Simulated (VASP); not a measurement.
# Al7Si: single point with PBEsol

The system is Al7Si.

```
CELL_PARAMETERS angstrom
0.00000 4.03993 4.03993
4.03993 0.00000 4.03993
4.03993 4.03993 0.00000
ATOMIC_POSITIONS crystal
Si 0.00000 0.00000 0.00000
Al 0.00000 0.00000 0.50000
Al 0.00000 0.50000 0.00000
Al 0.00000 0.50000 0.50000
Al 0.50000 0.00000 0.00000
Al 0.50000 0.00000 0.50000
Al 0.50000 0.50000 0.00000
Al 0.50000 0.50000 0.50000
```

The cell was generated, and may not be a known phase.

| Item | Value |
| --- | --- |
| Program | VASP 6.6.1 |
| Task | single point |
| Functional | PBEsol |
| Potentials or basis | VASP PAW PBE potentials, release 64 (Si, Al) |
| Cutoff | 400 eV |
| k mesh | 6 × 6 × 6 |
| Occupations | fermi-dirac, width 0.0816 eV |
| Spin | no spin polarisation |
| Dipole correction | no |
| Further INCAR settings | ALGO = Normal; EDIFF = 1e-06; NBANDS = 22 |

```yaml
Pressure: -2.9 GPa
Band_gap_on_the_k_mesh: zero (an odd number of electrons rules out a gap without spin polarisation)
```

Levels at points of the mesh, in eV from the Fermi level:
```tsv
k point	band 9	band 10	band 11	band 12	band 13	band 14	band 15	band 16
(0.00, 0.00, 0.00)	-4.36	-3.13	-3.13	-3.13	-2.18	-1.61	-1.61	4.74
(0.50, 0.00, 0.00)	-1.38	-1.34	-0.97	-0.97	-0.77	-0.77	2.71	2.82
(0.50, 0.50, 0.00)	-0.84	-0.84	-0.46	-0.27	0.14	0.68	1.14	1.22
```

It took 16 s on 1 thread of Intel Xeon 8481C (shared host), peak memory 0.23 GiB.

Caveat: the PAW data sets were made with another functional, which shifts forces and pressure a little.
